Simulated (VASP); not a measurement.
A run of VASP 6.6.1 is set up as follows.

INCAR

```
SYSTEM = GdSi3
PREC = Accurate
ENCUT = 520
EDIFF = 1E-6
ISMEAR = 0
SIGMA = 0.05
LREAL = .FALSE.
LASPH = .TRUE.
NELM = 150
ALGO = Normal
ISIF = 2
LWAVE = .FALSE.
LCHARG = .FALSE.
ISPIN = 2
MAGMOM = 7.75 -7.75 0 0 0 0 0 0
LORBIT = 11
LMAXMIX = 6
LDAU = .TRUE.
LDAUTYPE = 2
LDAUL = 3 -1
LDAUU = 6 0
LDAUJ = 0 0
LDAUPRINT = 1
GGA = PE
NBANDS = 44
KPAR = 2
```

The input KPOINTS:

```
Automatic mesh
0
G
  8 8 4
  0 0 0
```

Contents of POSCAR:

```
GdSi3
1.0
    4.1687555642      0.0000000000      0.0000000000
    0.0000000000      4.1687555642      0.0000000000
    0.0000000000      0.0000000000      8.3134927997
Gd Si
2 6
Direct
    0.0000000000      0.0000000000      0.0000000000
    0.0000000000      0.0000000000      0.5000000000
    0.0000000000      0.5000000000      0.2499998424
    0.5000000000      0.5000000000      0.0000000000
    0.5000000000      0.0000000000      0.2499998424
    0.0000000000      0.5000000000      0.7500001576
    0.5000000000      0.5000000000      0.5000000000
    0.5000000000      0.0000000000      0.7500001576
```

Potentials or basis: VASP PAW PBE potentials, release 64 (Gd, Si).

Run with:

```console
$ cat potpaw_PBE.64/Gd/POTCAR potpaw_PBE.64/Si/POTCAR > POTCAR
$ mpirun -np 2 vasp_std > vasp.out
```

(1) Estimate the net moment.

(2) Estimate the site moments.

(3) Estimate the band gap on the k mesh.

Results:

(1) 0.00 μB per cell.

(2) Gd +6.89, -6.89; Si +0.00, -0.02, +0.02 (each value once) μB.

(3) zero (filled and empty bands overlap).

Caveat: the antiferromagnetic order is the one typed at the start, and another may lie lower; spin-orbit coupling is left out, which moves the levels of the heavy elements.

Run time: the PBE+U single point behind this (8 atoms in its input) needed 3.6 min of wall time on 2 MPI ranks of Intel Xeon 6975P-C (Granite Rapids). The host was shared, so the time is rough.
